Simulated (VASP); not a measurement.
A run of VASP 6.6.1 is set up as follows.

Contents of INCAR:

```
SYSTEM = Hf
ALGO = Normal
EDIFF = 1E-8
ENCUT = 520
GGA = PE
ISIF = 2
ISMEAR = -1
LASPH = .TRUE.
LCHARG = .FALSE.
LEFG = .TRUE.
LREAL = .FALSE.
LWAVE = .FALSE.
NBANDS = 11
NELM = 100
PREC = Accurate
SIGMA = 0.05
```

File KPOINTS:

```
k-points
0
G
  13 13 13
  0 0 0
```

POSCAR

```
Hf
1.0
    0.0000000000      2.2043875502      2.2043875502
    2.2043875502      0.0000000000      2.2043875502
    2.2043875502      2.2043875502      0.0000000000
Hf
1
Direct
    0.0000000000      0.0000000000      0.0000000000
```

Potentials or basis: VASP PAW PBE potentials, release 64 (Hf_pv).

Launch:

```bash
$ cat potpaw_PBE.64/Hf_pv/POTCAR > POTCAR
$ mpirun -np 1 vasp_std > vasp.out
```

**Question.** Estimate the band gap on the k mesh.

**Answer.** Zero (band 5 reaches 6.47 eV, above the bottom of band 6 at 4.47 eV).

**Question.** What does it give for the pressure?

**Answer.** 5.4 GPa.

Caveat: without QUAD_EFG the Cq values of the log hold for a quadrupole moment of 1 mb, not for the nuclei; spin-orbit coupling is left out, which moves the levels of the heavy elements.

Run time: the VASP run behind this needed 9.7 s on one MPI rank of Intel Xeon Platinum 8488C (Sapphire Rapids). The host was shared with other jobs.
